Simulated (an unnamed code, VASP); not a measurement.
# Si10C10Cl: VASP beside the unnamed code

```
CELL_PARAMETERS angstrom
6.16597 0.00000 0.00000
0.00000 8.72000 0.00000
0.00000 0.00000 21.66597
ATOMIC_POSITIONS crystal
Si 0.00000 0.00000 0.11539
Si 0.75000 0.25000 0.18654
Si 0.25000 0.25000 0.18654
Si 0.50000 0.00000 0.11539
Si 0.50058 0.00521 0.25671
Si 0.25222 0.25288 0.33159
Si 0.74851 0.25200 0.33235
Si 0.00010 0.00530 0.25668
Si 0.00263 0.02146 0.38833
Si 0.49883 0.02246 0.38887
Si 0.00000 0.50000 0.11539
Si 0.75000 0.75000 0.18654
Si 0.25000 0.75000 0.18654
Si 0.50000 0.50000 0.11539
Si 0.50186 0.50141 0.25807
Si 0.25151 0.75322 0.32572
Si 0.75090 0.74942 0.33051
Si 0.99807 0.50312 0.25649
Si 0.98887 0.52622 0.38901
Si 0.50975 0.50856 0.40152
C 0.00000 0.37500 0.18654
C 0.50000 0.37500 0.18654
C 0.75000 0.12500 0.11539
C 0.25000 0.12500 0.11539
C 0.49902 0.37844 0.33104
C 0.00163 0.37598 0.32959
C 0.25035 0.12911 0.25828
C 0.75024 0.12964 0.25863
C 0.75144 0.11808 0.39891
C 0.24992 0.12229 0.39806
C 0.00000 0.87500 0.18654
C 0.50000 0.87500 0.18654
C 0.75000 0.62500 0.11539
C 0.25000 0.62500 0.11539
C 0.50097 0.87242 0.32818
C 0.00101 0.87215 0.32754
C 0.25029 0.62395 0.25761
C 0.74944 0.62689 0.25787
C 0.74914 0.62925 0.40073
C 0.25121 0.62842 0.39885
Cl 0.49153 0.39768 0.48566
Cl 0.24414 0.76522 0.46178
```

Alike in both runs: task single point; functional LDA; k mesh 3 × 2 × 1; occupations gaussian, width 0.03 eV; no spin polarisation.

|  | VASP | unnamed code |
| --- | --- | --- |
| version | VASP 6.6.1 | unnamed code |
| potentials or method | VASP PAW LDA potentials, release 64 (Si, C, Cl) | scalar-relativistic, plane waves, PAW |
| plane-wave cutoff (eV) | 520 | 420 |
| valence electrons in the cell | 174 | 174 |

|  | VASP | unnamed code | unnamed code less VASP |
| --- | --- | --- | --- |
| rms of the force components (eV/Å) | 0.748 | 0.755 | +0.0064 |

LDA's correlation is that of Perdew and Zunger in VASP and of Perdew and Wang (1992) in the unnamed code.

The k mesh is coarse, so the values compare programs but aren't converged.

Time and hardware:

- unnamed code: 47 s of wall time on 4 threads of an AMD EPYC (Zen 3), started by `dft run input.yaml --threads 4 --pin off --max-ram 8192MiB --backend cpu --events-out ev --progress --plain --runs-dir out`.

Each run was timed once on a shared host, so it is rough. A time includes anything else that the run computed. The unnamed code was a development build.
